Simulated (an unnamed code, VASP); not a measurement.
One calculation of Cs, two programs

```xyz
1
Lattice="-3.1285 3.1285 3.1285 3.1285 -3.1285 3.1285 3.1285 3.1285 -3.1285" Properties=species:S:1:pos:R:3 pbc="T T T"
Cs    0.0000    0.0000    0.0000
```

Alike in both runs: task single point; functional PBEsol; k mesh 9 × 9 × 9; occupations fermi-dirac, width 0.03 eV; no spin polarisation.

```csv
,VASP,unnamed code
version,VASP 6.6.1,unnamed code
potentials or method,"VASP PAW PBE potentials, release 64 (Cs_sv), cutoff 520 eV","all-electron LAPW, scalar-relativistic"
```

```tsv
	VASP	unnamed code	unnamed code less VASP
pressure (GPa)	-0.2	-0.2	+0.01
```

VASP's potentials were made for PBE, not for PBEsol. The unnamed code ran all-electron here, and VASP with PAW potentials.

Spin-orbit coupling is off throughout.

How long it took:

|  | VASP | unnamed code |
| --- | --- | --- |
| wall time | not given | 1.9 s |
| run on | 1 core | 1 thread |
| processor | Intel Xeon Platinum 8375C (Ice Lake) | Arm Neoverse V2 |
| launch command | `mpirun -np 1 vasp_std > vasp.out` | `dft run input.yaml --threads 1 --pin off --max-ram 2048MiB --backend cpu --events-out ev --progress --plain --runs-dir out` |

Each run was timed once on a host shared with other jobs, which can slow it. A run may also have computed things that aren't shown. The unnamed code was a development build.
